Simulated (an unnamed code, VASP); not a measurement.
**Zr: VASP beside the unnamed code**

```
Zr
1.0
     3.16913    0.00000    0.00000
    -1.58456    2.74455    0.00000
     0.00000    0.00000   10.32755
Zr
4
Direct
  0.00000 0.00000 0.00000
  0.00000 0.00000 0.50000
  0.33333 0.66667 0.25000
  0.66667 0.33333 0.75000
```

Alike in both runs: functional PBEsol; k mesh 11 × 11 × 3; occupations fermi-dirac, width 0.1 eV; no spin polarisation.

The unnamed code relaxed the structure, and its values are those at the end. VASP's run is a single point on that final structure, the one shown.

|  | VASP | unnamed code |
| --- | --- | --- |
| version | VASP 6.6.1 | unnamed code |
| potentials or method | VASP PAW PBE potentials, release 64 (Zr_sv) | plane waves (420 eV) with PAW, scalar-relativistic |
| plane-wave cutoff (eV) | 520 | 420 |
| valence electrons in the cell | 48 | 48 |

VASP gave:

```
pressure (GPa) : 0.1
```

Problem. Estimate the unnamed code's values.

Solution. Pressure (GPa): 0.0.

VASP's potentials were made for PBE, not for PBEsol, and the unnamed code warns of the same on its side. The functional is the same, so the differences come from potentials, cutoffs and numerics.

How long it took:

|  | VASP | unnamed code |
| --- | --- | --- |
| wall time | not given | 6.5 s |
| run on | 1 core | 2 threads |
| processor | Intel Xeon 6975P-C (Granite Rapids) | Intel Xeon 6975P-C (Granite Rapids) |
| launch command | `mpirun -np 1 vasp_std > vasp.out` | not recorded |

Each run was timed once on a host shared with other jobs, which can slow it. The unnamed code's time covers its whole relaxation, of 5 steps. The unnamed code was a development build. These times show the scale of the cost.
